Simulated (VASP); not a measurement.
A run of VASP 6.6.1 is set up as follows.

The input INCAR:

```
PREC     = Accurate       # precision mode
ENCUT    = 400            # plane-wave cutoff, eV
EDIFF    = 1E-6           # SCF threshold, eV
ISMEAR   = -1             # smearing method
SIGMA    = 0.05           # smearing width, eV
LREAL    = False          # projectors in reciprocal space
LASPH    = True           # aspherical terms in the spheres
NELM     = 120            # most SCF steps
ALGO     = Normal         # electronic algorithm
ISIF     = 2              # what is computed and relaxed
LWAVE    = False          # write WAVECAR
LCHARG   = False          # write CHGCAR
GGA      = PE             # functional
NBANDS   = 44             # bands
GGA_COMPAT= False
```

File KPOINTS:

```
regular mesh
0
Gamma
  4 4 2
```

POSCAR

```
Y2InSnAu2
1.0
    2.4543070000      4.0727710000     -0.0347400000
   -2.2258720000      3.9408840000     -0.0235210000
   -0.0178430000     -0.0534980000      7.4233390000
In Sn Y Au
1 1 2 2
Direct
    0.6732298722      0.6580128329      0.4838002314
    0.3162653385      0.3709045872      0.9691811333
    0.9357008805      0.0553129716      0.2407457433
    0.9791179553      0.0307653705      0.7372232617
    0.6827615621      0.6414066708      0.0715872821
    0.3372460766      0.2918182904      0.5697609643
```

Potentials or basis: VASP PAW PBE potentials, release 64 (In_d, Sn_d, Y_sv, Au).

The run is started by

```console
$ cat potpaw_PBE.64/In_d/POTCAR potpaw_PBE.64/Sn_d/POTCAR potpaw_PBE.64/Y_sv/POTCAR potpaw_PBE.64/Au/POTCAR > POTCAR
$ mpirun -np 1 vasp_std > vasp.out
```

(1) Predict the largest force.

(2) Estimate the band gap on the k mesh.

(3) Predict the pressure.

## Answers

(1) 2.397 eV/Å.

(2) zero (an odd number of electrons rules out a gap without spin polarisation).

(3) 6.5 GPa.

Caveat: the k points lie up to 0.42 Å⁻¹ apart, too coarse for converged energies and pressures of a metal; spin-orbit coupling is left out, which moves the levels of the heavy elements; forces of over 1 eV/Å act on the atoms, so gaps and moduli don't describe the material at rest.

The PBE single point behind this (6 atoms in its input) took 95 s on one MPI rank of Intel Xeon (Emerald Rapids). The host was shared with other jobs, which can slow a run.
